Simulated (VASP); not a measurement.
Write the native input for VASP 6.6.1 that does the following.

| Item | Value |
| --- | --- |
| Task | single point |
| Functional | PBE |
| Potentials or basis | VASP PAW PBE potentials, release 64 (Pt) |
| Cutoff | 520 eV |
| k mesh | 12 × 12 × 8 |
| Occupations | fermi-dirac, width 0.08 eV |
| Spin | no spin polarisation |
| Dipole correction | no |
| Further INCAR settings | ALGO = Normal; EDIFF = 1e-06; NBANDS = 17 |

The structure of Pt lies in POSCAR:

```
Pt
1.0
    1.9855579641      1.9855579641      0.0000000000
   -1.9855579641      1.9855579641      0.0000000000
    0.0000000000      0.0000000000      3.9711159282
Pt
2
Direct
    0.0000000000      0.0000000000      0.0000000000
    0.5000000000      0.5000000000      0.5000000000
```

These files were run (other wordings do the same):

INCAR

```
  PREC = Accurate
  ENCUT = 520
  EDIFF = 1E-6
  ISMEAR = -1
  SIGMA = 0.08
  LREAL = False
  LASPH = True
  NELM = 80
  ALGO = Normal
  ISIF = 2
  LWAVE = False
  LCHARG = False
  GGA = PE
  NBANDS = 17
```

KPOINTS

```
Automatic mesh
0
Gamma
  12 12 8
```

Potentials or basis: VASP PAW PBE potentials, release 64 (Pt).

Command:

```sh
$ cat potpaw_PBE.64/Pt/POTCAR > POTCAR
$ mpirun -np 1 vasp_std > vasp.out
```

It gave:

```json
{
 "Pressure": "-0.4 GPa",
 "Band gap on the k mesh": "zero (bands 10 and 11 overlap by 1.56 eV)"
}
```

Caveat: spin-orbit coupling is left out, which moves the levels of the heavy elements.

It took 18 s on 1 thread of Intel(R) Xeon(R) 6975P-C (Granite Rapids), on a shared host, peak memory 0.19 GiB.
